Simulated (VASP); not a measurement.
# La (P6_3/mmc) in VASP: further runs

Runs on La. Level: PBEsol. Tasks: single point.

Everything below comes from runs of VASP 6.6.1. Logs are shortened: lines on timing, memory, paths and dates and some standing lists are left out, and cuts for length are marked.

## (1) The cell of the first run

It takes space group P6_3/mmc (No. 194, hexagonal). Conventional cell: a = 3.478 Å, b = 3.478 Å, c = 11.149 Å, α = 90.00°, β = 90.00°, γ = 120.00°. Within 4.5 Å of La (site symmetry -3m) lie 12 La at 3.44 to 3.48 Å. Within 4.5 Å of La (site symmetry -6m2) lie 12 La at 3.44 to 3.48 Å.

## (2) Single point, PBEsol

INCAR

```
PREC     = Accurate       # precision mode
ENCUT    = 520            # plane-wave cutoff, eV
EDIFF    = 1E-7           # SCF threshold, eV
ISMEAR   = 0              # smearing method
SIGMA    = 0.15           # smearing width, eV
LREAL    = F              # projectors in reciprocal space
LASPH    = T              # aspherical terms in the spheres
NELM     = 100            # most SCF steps
ALGO     = Fast           # electronic algorithm
ISIF     = 2              # what is computed and relaxed
LWAVE    = F              # write WAVECAR
LCHARG   = F              # write CHGCAR
GGA      = PS             # functional
NBANDS   = 30             # bands
```

KPOINTS

```
regular mesh
0
Gamma
  12 12 4
```

POSCAR

```
La
1.0
    3.4782000000      0.0000000000      0.0000000000
   -1.7391000000      3.0122095595      0.0000000000
    0.0000000000      0.0000000000     11.1487000000
La
4
Direct
    0.0000000000      0.0000000000      0.0000000000
    0.0000000000      0.0000000000      0.5000000000
    0.3333333333      0.6666666667      0.2500000000
    0.6666666667      0.3333333333      0.7500000000
```

Potentials or basis: VASP PAW PBE potentials, release 64 (La).

The run is started by

```console
$ cat potpaw_PBE.64/La/POTCAR > POTCAR
$ mpirun -np 1 vasp_std > vasp.out
```

OUTCAR:

```text
PREC = Accurate
   ENCUT = 520
   EDIFF = 1E-7
   ISMEAR = 0
   LREAL = F
   LASPH = T
   NELM = 100
   ISIF = 2
   GGA = PS

 ion  position               nearest neighbor table
   1  0.000  0.000  0.000-   3 3.44   4 3.44   4 3.44   3 3.44   4 3.44   3 3.44
   2  0.000  0.000  0.500-   3 3.44   4 3.44   4 3.44   3 3.44   4 3.44   3 3.44
   3  0.333  0.667  0.250-   1 3.44   2 3.44   1 3.44   2 3.44   1 3.44   2 3.44
   4  0.667  0.333  0.750-   1 3.44   2 3.44   1 3.44   2 3.44   1 3.44   2 3.44

  LATTYP: Found a hexagonal cell.
 ALAT       =     3.4782000000
 C/A-ratio  =     3.2053073429

  Lattice vectors:

 A1 = (   3.4782000000,   0.0000000000,   0.0000000000)
 A2 = (  -1.7391000000,   3.0122095595,   0.0000000000)
 A3 = (   0.0000000000,   0.0000000000,  11.1487000000)

Analysis of symmetry for initial positions (statically):
=====================================================================
 Subroutine PRICEL returns:
 Original cell was already a primitive cell.

 Routine SETGRP: Setting up the symmetry group for a
 hexagonal supercell.

 Subroutine GETGRP returns: Found 24 space group operations
 (whereof 12 operations were pure point group operations)
 out of a pool of 24 trial point group operations.

The static configuration has the point symmetry D_3d.
 The point group associated with its full space group is D_6h.

Analysis of symmetry for dynamics (positions and initial velocities):
=====================================================================
 Subroutine PRICEL returns:
 Original cell was already a primitive cell.

 Routine SETGRP: Setting up the symmetry group for a
 hexagonal supercell.

 Subroutine GETGRP returns: Found 24 space group operations
 (whereof 12 operations were pure point group operations)
 out of a pool of 24 trial point group operations.

The dynamic configuration has the point symmetry D_3d.
 The point group associated with its full space group is D_6h.

 Subroutine INISYM returns: Found 24 space group operations
 (whereof 12 operations are pure point group operations),
 and found     1 'primitive' translations

----------------------------------------------------------------------------------------

                                     Primitive cell

  volume of cell :     116.8057

[... 85 lines left out ...]
   ICHARG =      2    charge: 1-file 2-atom 10-const
   ISPIN  =      1    spin polarized calculation?
   LNONCOLLINEAR =      F non collinear calculations
   LSORBIT =      F    spin-orbit coupling
   LASPH  =      T    aspherical Exc in radial PAW
   ENCUT  =  520.0 eV  38.22 Ry    6.18 a.u.   6.47  6.47 20.73*2*pi/ulx,y,z
   NELM   =    100;   NELMIN=  2; NELMDL= -5     # of ELM steps
   EDIFF  = 0.1E-06   stopping-criterion for ELM
   LREAL  =      F    real-space projection
   EDIFFG = 0.1E-05   stopping-criterion for IOM
   NSW    =      0    number of steps for IOM
   IBRION =     -1    ionic relax: 0-MD 1-quasi-New 2-CG
   NFREE  =      0    steps in history (QN), initial steepest desc. (CG)
   ISIF   =      2    stress and relaxation
   ISYM   =      2    0-nonsym 1-usesym 2-fastsym
   POTIM  = 0.5000    time-step for ionic-motion
   TEBEG  =    0.0;   TEEND  =   0.0 temperature during run
   PSTRESS=    0.0 pullay stress
   NELECT =      44.0000    total number of electrons
   NUPDOWN=      -1.0000    fix difference up-down
   EMIN   =  10.00;   EMAX   =-10.00  energy-range for DOS
   EFERMI =   0.00;   METHOD = LEGACY
   ISMEAR =     0;   SIGMA  =   0.15  broadening in eV -4-tet -1-fermi 0-gaus
   EFERMI_NEDOS =   21; number of points for ismear=-14 and -15
   IALGO  =     68    algorithm
   IMIX   =      4    mixing-type and parameters
     AMIX     =   0.40;   BMIX     =  1.00
     AMIX_MAG =   1.60;   BMIX_MAG =  1.00
  volume/ion in A,a.u.               =      29.20       197.06
  Fermi-wavevector in a.u.,A,eV,Ry     =   1.182327  2.234275 19.019556  1.397898
  Thomas-Fermi vector in A             =   2.318584
   LORBIT       =      0    0 simple, 1 ext, 2 COOP (PROOUT), +10 PAW based schemes
   GGA     = PS    functional components
   LHFCALC =     F    Hartree Fock is set to
   AEXX    =    0.0000 exact exchange contribution
   IVDW    =     0    specifies the selected vdW correction
   LEPSILON=     F    determine dielectric tensor
   LRPA    =     F    only Hartree local field effects (RPA)
 non-spin polarized calculation
 RMM-DIIS sequential band-by-band and
 Gauss-broadening in eV      SIGMA  =   0.15
  energy-cutoff  :      520.00
  volume of cell :      116.81
 maximum number of plane-waves:      3185
 NGX is ok and might be reduce to    28

 number of electron      43.9999996 magnetization

 Free energy of the ion-electron system (eV)
  ---------------------------------------------------
  ext. energy  EPLUGINS =         0.00000000
  ---------------------------------------------------
  free energy    TOTEN  =       -21.13247423 eV

  energy without entropy =      -21.07232202  energy(sigma->0) =      -21.10239812

 E-fermi :  10.3096     XC(G=0): -10.7136

 val. band max:       10.3086156355   @ k =   0.4167   0.1667   0.0000
 cond. band min:      10.3100941361   @ k =   0.0833   0.0833   0.2500
 fundamental gap:      0.0014785005
 Fermi energy:        10.3096295981

 k-point     1 :       0.0000    0.0000    0.0000
  band No.  band energies     occupation
      1     -22.4011      2.00000
      2     -22.1503      2.00000
      3     -22.1502      2.00000
      4     -21.8788      2.00000
      5      -7.3649      2.00000
      6      -6.1053      2.00000
[... 781 lines left out ...]
     29      12.2124      0.00000
     30      12.3339      0.00000

 [... further k-points ...]
[... 5 lines left out ...]
  --------------------------------------------------------------------------------------
  -------------------------------------------------------------------------------------
  Total        3.7890415      3.7890415      3.8041407      0.0000000      0.0000000      0.0000000
  in kB       51.9727844     51.9727844     52.1798932      0.0000000      0.0000000      0.0000000
  external PRESSURE =      52.0418207 kB  Pullay stress =       0.0000000 kB

 VOLUME and BASIS-vectors are now :
 -----------------------------------------------------------------------------
  energy-cutoff  :      520.00
  volume of cell :      116.81
      direct lattice vectors                 reciprocal lattice vectors
     3.478200000  0.000000000  0.000000000     0.287505031  0.165991107  0.000000000
    -1.739100000  3.012209560  0.000000000     0.000000000  0.331982214  0.000000000
     0.000000000  0.000000000 11.148700000     0.000000000  0.000000000  0.089696557

 POSITION                                       TOTAL-FORCE (eV/Angst)
 -----------------------------------------------------------------------------------
      0.00000      0.00000      0.00000        -0.000000      0.000000      0.000000
      0.00000      0.00000      5.57435        -0.000000      0.000000      0.000000
     -0.00000      2.00814      2.78717         0.000000     -0.000000      0.000000
      1.73910      1.00407      8.36153        -0.000000      0.000000     -0.000000
 -----------------------------------------------------------------------------------
    total drift:                                0.000000     -0.000000      0.000000

  FREE ENERGIE OF THE ION-ELECTRON SYSTEM (eV)
  ---------------------------------------------------
  free  energy   TOTEN  =       -21.1324742258 eV

  energy  without entropy=      -21.0723220223  energy(sigma->0) =      -21.10239812
```

It took 21 min on 1 thread of Intel Xeon 6975P-C (Granite Rapids), shared host; peak memory 0.37 GiB.

Results:

| Quantity | Value |
| --- | --- |
| Free energy | -21.1325 eV |
| Pressure | 5.2 GPa |
| Band gap on the k mesh | zero (bands 22 and 23 overlap by 1.31 eV) |

Caveat: the cell stands under pressure; the PAW data sets were made with another functional, which shifts forces and pressure a little; spin-orbit coupling is left out, which moves the levels of the heavy elements.

## (3) Single point, PBEsol

This run uses another cell than the first one, of 29.51 Å³/atom.

INCAR

```
SYSTEM = La
PREC = Accurate ; ENCUT = 520
EDIFF = 1E-6 ; ISMEAR = 0
SIGMA = 0.15 ; LREAL = .False.
LASPH = .True. ; NELM = 80
ALGO = Fast ; ISIF = 2
LWAVE = .False. ; LCHARG = .False.
GGA = PS ; NBANDS = 30
```

KPOINTS

```
Automatic mesh
0
Gamma
  12 12 4
  0 0 0
```

POSCAR

```
La
1.0
    3.5880000000      0.0000000000      0.0000000000
   -1.7940000000      3.1072991488      0.0000000000
    0.0000000000      0.0000000000     10.5866000000
La
4
Direct
    0.0000000000      0.0000000000      0.0000000000
    0.0000000000      0.0000000000      0.5000000000
    0.3333333333      0.6666666667      0.2500000000
    0.6666666667      0.3333333333      0.7500000000
```

Potentials or basis: VASP PAW PBE potentials, release 64 (La).

The run is started by

```console
$ cat potpaw_PBE.64/La/POTCAR > POTCAR
$ mpirun -np 1 vasp_std > vasp.out
```

Run time: 13 min. Hardware: 1 thread of Intel Xeon 6975P-C (Granite Rapids), shared host; peak memory 0.37 GiB.

It converged, with:

* Free energy: -21.0343 eV
* Pressure: 5.0 GPa
* Band gap on the k mesh: zero (bands 22 and 23 overlap by 1.07 eV)

Stress tensor (GPa, compression positive):
```
2.87 0.00 0.00
0.00 2.87 0.00
0.00 0.00 9.25
```

Levels at points of the mesh, in eV from the Fermi level:
```
           k point  band 18  band 19  band 20  band 21  band 22  band 23  band 24  band 25  band 26  band 27
(0.00, 0.00, 0.00)    -2.32    -1.63    -1.57     0.85     0.87     0.87     0.91     0.92     1.17     1.40
(0.50, 0.00, 0.00)    -2.47    -1.94    -1.32    -0.73     0.03     0.08     0.65     0.94     1.47     1.82
(0.00, 0.00, 0.50)    -2.26    -2.06    -2.06     0.91     0.91     1.03     1.03     1.03     1.05     1.23
(0.50, 0.00, 0.50)    -2.24    -1.56    -1.56    -1.22    -1.22     1.00     1.00     1.11     1.11     1.83
```

Caveat: the stress differs along the axes, from 3 to 9 GPa; the PAW data sets were made with another functional, which shifts forces and pressure a little; spin-orbit coupling is left out, which moves the levels of the heavy elements.

## (4) Single point, PBEsol

This run uses another cell than the first one, of 29.68 Å³/atom.

INCAR

```
ALGO     = Fast           # electronic algorithm
EDIFF    = 1E-6           # SCF threshold, eV
ENCUT    = 520            # plane-wave cutoff, eV
GGA      = PS             # functional
ISIF     = 2              # what is computed and relaxed
ISMEAR   = 0              # smearing method
LASPH    = True           # aspherical terms in the spheres
LCHARG   = False          # write CHGCAR
LREAL    = False          # projectors in reciprocal space
LWAVE    = False          # write WAVECAR
NBANDS   = 30             # bands
NELM     = 80             # most SCF steps
PREC     = Accurate       # precision mode
SIGMA    = 0.15           # smearing width, eV
```

KPOINTS

```
k-points
0
Gamma
  12 12 4
```

POSCAR

```
La
1.0
    3.5514000000      0.0000000000      0.0000000000
   -1.7757000000      3.0756026190      0.0000000000
    0.0000000000      0.0000000000     10.8677000000
La
4
Direct
    0.0000000000      0.0000000000      0.0000000000
    0.0000000000      0.0000000000      0.5000000000
    0.3333333333      0.6666666667      0.2500000000
    0.6666666667      0.3333333333      0.7500000000
```

The run is started by

```console
$ cat potpaw_PBE.64/La/POTCAR > POTCAR
$ mpirun -np 1 vasp_std > vasp.out
```

It took 13 min on 1 thread of Intel Xeon 6975P-C (Granite Rapids), shared host; peak memory 0.36 GiB.

Results (log left out):

* Free energy: -21.1460 eV
* Pressure: 4.7 GPa
* Band gap on the k mesh: zero (bands 22 and 23 overlap by 1.18 eV)

Stress tensor (GPa, compression positive):
```
3.43 0.00 0.00
0.00 3.43 0.00
0.00 0.00 7.18
```

Levels at points of the mesh, in eV from the Fermi level:
```csv
k point,band 18,band 19,band 20,band 21,band 22,band 23,band 24,band 25,band 26,band 27
"(0.00, 0.00, 0.00)",-2.21,-1.65,-1.60,0.81,1.05,1.07,1.09,1.13,1.40,1.45
"(0.50, 0.00, 0.00)",-2.43,-1.98,-1.37,-0.85,-0.12,-0.07,0.76,0.87,1.42,1.74
"(0.00, 0.00, 0.50)",-2.31,-1.99,-1.99,0.84,0.84,1.18,1.18,1.19,1.27,1.42
"(0.50, 0.00, 0.50)",-2.21,-1.61,-1.61,-1.33,-1.33,0.85,0.85,1.28,1.28,1.69
```

Caveat: the cell stands under pressure; the PAW data sets were made with another functional, which shifts forces and pressure a little; spin-orbit coupling is left out, which moves the levels of the heavy elements.

## (5) Single point, PBEsol

This run uses another cell than the first one, of 29.82 Å³/atom.

INCAR

```
SYSTEM = La
PREC = Accurate ; ENCUT = 520
EDIFF = 1E-6 ; ISMEAR = 0
SIGMA = 0.15 ; LREAL = .FALSE.
LASPH = .TRUE. ; NELM = 100
ALGO = Fast ; ISIF = 2
LWAVE = .FALSE. ; LCHARG = .FALSE.
GGA = PS ; NBANDS = 30
```

KPOINTS

```
Automatic mesh
0
G
  12 12 4
  0 0 0
```

POSCAR

```
La
1.0
    3.5148000000      0.0000000000      0.0000000000
   -1.7574000000      3.0439060892      0.0000000000
    0.0000000000      0.0000000000     11.1487000000
La
4
Direct
    0.0000000000      0.0000000000      0.0000000000
    0.0000000000      0.0000000000      0.5000000000
    0.3333333333      0.6666666667      0.2500000000
    0.6666666667      0.3333333333      0.7500000000
```

The run is started by

```console
$ cat potpaw_PBE.64/La/POTCAR > POTCAR
$ mpirun -np 1 vasp_std > vasp.out
```

Wall time 12 min (1 thread of Intel Xeon 6975P-C (Granite Rapids), shared host); peak memory 0.36 GiB.

The run converged. Its results:

```yaml
Free_energy: -21.2039 eV
Pressure: 4.4 GPa
Band_gap_on_the_k_mesh: zero (bands 22 and 23 overlap by 1.30 eV)
```

Stress tensor (GPa, compression positive):
```
4.06 0.00 0.00
0.00 4.06 0.00
0.00 0.00 4.97
```

Levels at points of the mesh, in eV from the Fermi level:
| k point | band 18 | band 19 | band 20 | band 21 | band 22 | band 23 | band 24 | band 25 | band 26 | band 27 |
| --- | --- | --- | --- | --- | --- | --- | --- | --- | --- | --- |
| (0.00, 0.00, 0.00) | -2.11 | -1.66 | -1.62 | 0.76 | 0.98 | 1.21 | 1.21 | 1.33 | 1.36 | 1.40 |
| (0.50, 0.00, 0.00) | -2.38 | -2.00 | -1.41 | -0.96 | -0.26 | -0.21 | 0.60 | 1.10 | 1.37 | 1.69 |
| (0.00, 0.00, 0.50) | -2.35 | -1.92 | -1.92 | 0.77 | 0.77 | 1.31 | 1.32 | 1.34 | 1.42 | 1.52 |
| (0.50, 0.00, 0.50) | -2.19 | -1.66 | -1.66 | -1.42 | -1.42 | 0.69 | 0.69 | 1.46 | 1.46 | 1.60 |

Caveat: the cell stands under pressure; the PAW data sets were made with another functional, which shifts forces and pressure a little; spin-orbit coupling is left out, which moves the levels of the heavy elements.

## (6) Summary

```csv
cell,further INCAR settings,gap on the mesh (eV),pressure (GPa)
"a = 3.478, b = 3.478, c = 11.149 Å, angles 90.0, 90.0, 120.0°, 4 atoms",ALGO = Fast; EDIFF = 1e-07; NBANDS = 30,none,5.2
"a = 3.588, b = 3.588, c = 10.587 Å, angles 90.0, 90.0, 120.0°, 4 atoms",ALGO = Fast; EDIFF = 1e-06; NBANDS = 30,none,5.0
"a = 3.551, b = 3.551, c = 10.868 Å, angles 90.0, 90.0, 120.0°, 4 atoms",ALGO = Fast; EDIFF = 1e-06; NBANDS = 30,none,4.7
"a = 3.515, b = 3.515, c = 11.149 Å, angles 90.0, 90.0, 120.0°, 4 atoms",ALGO = Fast; EDIFF = 1e-06; NBANDS = 30,none,4.4
```

Alike in all rows: task single point; level PBEsol; potentials or basis VASP PAW PBE potentials, release 64 (La); no spin polarisation; k mesh 12 × 12 × 4; cutoff (eV) 520; smearing gaussian 0.15 eV.

Caveats: the PAW data sets were made with another functional, which shifts forces and pressure a little; spin-orbit coupling is left out, which moves the levels of the heavy elements; the cell stands under pressure (at least some runs); the stress differs along the axes, from 3 to 9 GPa (at least some runs).

Absolute energies hang on the potentials; compare differences alone.

The gap in the log of VASP goes by the Fermi energy; the results here count the filled bands.